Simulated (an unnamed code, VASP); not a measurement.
One calculation of SnO2, two programs

```xyz
6
Lattice="-2.0055 2.0055 5.1227 2.0055 -2.0055 5.1227 2.0055 2.0055 -5.1227" Properties=species:S:1:pos:R:3 pbc="T T T"
Sn    0.0000    2.0055    2.5614
Sn    0.0000    0.0000    0.0000
O     0.0000   -0.8700    8.7465
O     0.0000    2.0055    4.6404
O     0.0000    0.0000    2.0790
O     0.0000    2.0055    0.4824
```

Alike in both runs: task single point; functional PBEsol; k mesh 10 × 10 × 10; occupations gaussian, width 0.05 eV; no spin polarisation.

|  | VASP | unnamed code |
| --- | --- | --- |
| version | VASP 6.6.1 | unnamed code |
| potentials or method | VASP PAW PBE potentials, release 64 (Sn_d, O) | scalar-relativistic, plane waves, PAW |
| plane-wave cutoff (eV) | 520 | 420 |
| valence electrons in the cell | 52 | 52 |

The unnamed code gave:

| Property | Result |
| --- | --- |
| gap on the k mesh at the Fermi level (eV) | 0.48 |
| least direct gap on the mesh (eV) | 0.99 |
| pressure (GPa) | 12.3 |
| traceless stress, the component that is largest in VASP (GPa) | 15.46 |
| rms of the force components (eV/Å) | 3.457 |

What did VASP give for the same quantities?

gap on the k mesh at the Fermi level (eV): 0.46; least direct gap on the mesh (eV): 0.97; pressure (GPa): 12.7; traceless stress, the component that is largest in VASP (GPa): 15.38; rms of the force components (eV/Å): 3.434.

VASP's potentials were made for PBE, not for PBEsol, and the unnamed code warns of the same on its side. Atom by atom the forces differ by 0.033 eV/Å (rms over components).

Run times:

|  | VASP | unnamed code |
| --- | --- | --- |
| wall time | not given | 77 s |
| run on | 1 MPI rank | 2 threads |
| processor | AMD EPYC 7R13 (Zen 3) | Arm Neoverse N1 |
| GPUs | 1 NVIDIA H100 GPU | none |
| launch command | `mpirun -np 1 vasp_std > vasp.out` | `dft run input.yaml --threads 2 --pin off --max-ram 4096MiB --backend cpu --events-out ev --progress --plain --runs-dir out` |

Each time is that of a single run on a shared host, so it is rough. A time includes anything else that the run computed. The unnamed code was a development build. These times show the scale of the cost.
